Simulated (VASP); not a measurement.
Set up this calculation in VASP 6.6.1, as the native input.

- Task: single point
- Functional: r2SCAN
- Potentials or basis: VASP PAW PBE potentials, release 64 (Ca_sv, O_h)
- Cutoff: 1480 eV
- k mesh: 8 × 8 × 8
- Occupations: gaussian, width 0.05 eV
- Spin: no spin polarisation
- Dipole correction: no
- Further INCAR settings: ALGO = Normal; EDIFF = 1e-06; NBANDS = 15

The system is CaO.

```
Ca O
1.0
     2.88343    0.00000    0.00000
     0.00000    2.88343    0.00000
     0.00000    0.00000    2.88343
Ca O
1 1
Direct
  0.00000 0.00000 0.00000
  0.50000 0.50000 0.50000
```

The input as run:

POSCAR

```
CaO
1.0
    2.8834256200      0.0000000000      0.0000000000
    0.0000000000      2.8834256200      0.0000000000
    0.0000000000      0.0000000000      2.8834256200
Ca O
1 1
Direct
    0.0000000000      0.0000000000      0.0000000000
    0.5000000000      0.5000000000      0.5000000000
```

INCAR.step1

```
ALGO = Normal
EDIFF = 1E-5
ENCUT = 1480
GGA = PE
GGA_COMPAT = False
ISMEAR = 0
LASPH = True
LCHARG = False
LREAL = False
LWAVE = True
NBANDS = 15
NELM = 120
PREC = Accurate
SIGMA = 0.05
```

INCAR.step2

```
ALGO = Normal
EDIFF = 1E-6
ENCUT = 1480
GGA_COMPAT = False
ISIF = 2
ISMEAR = 0
ISTART = 1
LASPH = True
LCHARG = False
LMIXTAU = True
LREAL = False
LWAVE = False
METAGGA = R2SCAN
NBANDS = 15
NELM = 120
PREC = Accurate
SIGMA = 0.05
```

KPOINTS

```
k-points
0
Gamma
  8 8 8
```

Potentials or basis: VASP PAW PBE potentials, release 64 (Ca_sv, O_h).

Run with:

```bash
$ cat potpaw_PBE.64/Ca_sv/POTCAR potpaw_PBE.64/O_h/POTCAR > POTCAR
$ cp INCAR.step1 INCAR
$ mpirun -np 1 vasp_std > vasp.out
$ cp INCAR.step2 INCAR
$ mpirun -np 1 vasp_std > vasp.out
```

Results of the run:

```yaml
Pressure: 3.7 GPa
Band_gap_on_the_k_mesh: 3.28 eV (least direct gap 3.57 eV)
```

Caveat: the cell stands under pressure; the PAW data sets were made with another functional, which shifts forces and pressure a little.

Run time: 64 s on 1 thread of Intel(R) Xeon(R) 6975P-C (Granite Rapids), with other jobs on the host, peak memory 0.26 GiB.
